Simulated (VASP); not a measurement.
GaMo:

```xyz
2
Lattice="3.0286 0.0000 0.0000 0.0000 3.0286 0.0000 0.0000 0.0000 4.2828" Properties=species:S:1:pos:R:3 pbc="T T T"
Ga    1.5143    1.5143    2.1414
Mo    0.0000    0.0000    0.0000
```

The cell was generated, and may not be a known phase.

| Quantity | Value |
| --- | --- |
| Program | VASP 6.6.1 |
| Task | relaxation of cell and atoms |
| Functional | PBE |
| Potentials or basis | VASP PAW PBE potentials, release 64 (Ga_d, Mo_sv) |
| Cutoff | 600 eV |
| k mesh | 6 × 6 × 5 |
| Occupations | gaussian, width 0.2 eV |
| Spin | no spin polarisation |

At the start: pressure -24.1 GPa; volume 19.64 Å³/atom.

Task: Where does the relaxation end?

Result: Over 11 steps the energy falls by 421.5 meV/atom and the volume is 15.42 Å³/atom (-21.5 %); space group P4/mmm (No. 123, to 0.1 Å) before and after.

Step by step:
| step | energy change (eV) | largest force (eV/Å) | pressure (GPa) | volume (Å³) |
| --- | --- | --- | --- | --- |
| 1 | 0.0000 | 0.0000 | -24.07 | 39.28 |
| 2 | 0.1110 | 0.0000 | 61.29 | 24.77 |
| 3 | -0.8218 | 0.0000 | -1.36 | 31.03 |
| 4 | -0.8232 | 0.0000 | -0.24 | 30.82 |
| 5 | -0.8233 | 0.0000 | 0.68 | 30.66 |
| 6 | -0.8342 | 0.0000 | 0.61 | 30.68 |
| 7 | -0.8410 | 0.0000 | 1.19 | 30.67 |
| 8 | -0.8425 | 0.0000 | 0.91 | 30.68 |
| 9 | -0.8425 | 0.0000 | 0.95 | 30.68 |
| 10 | -0.8410 | 0.0000 | -1.83 | 31.19 |
| 11 | -0.8430 | 0.0000 | 0.03 | 30.85 |

Final structure:
```xyz
2
Lattice="2.7237 0.0000 0.0000 0.0000 2.7237 0.0000 0.0000 0.0000 4.1579" Properties=species:S:1:pos:R:3 pbc="T T T"
Ga    1.3618    1.3618    2.0790
Mo    0.0000    0.0000    0.0000
```

Caveat: the volume moved by over 15 % at a fixed basis, so the end points are rough.

The PBE cell relaxation behind this (2 atoms in its input) took 51 s (wall time) on one MPI rank of Intel Xeon 8481C. Launch command: `mpirun -np 1 vasp_std > vasp.out`. The host was shared, so the time is rough.
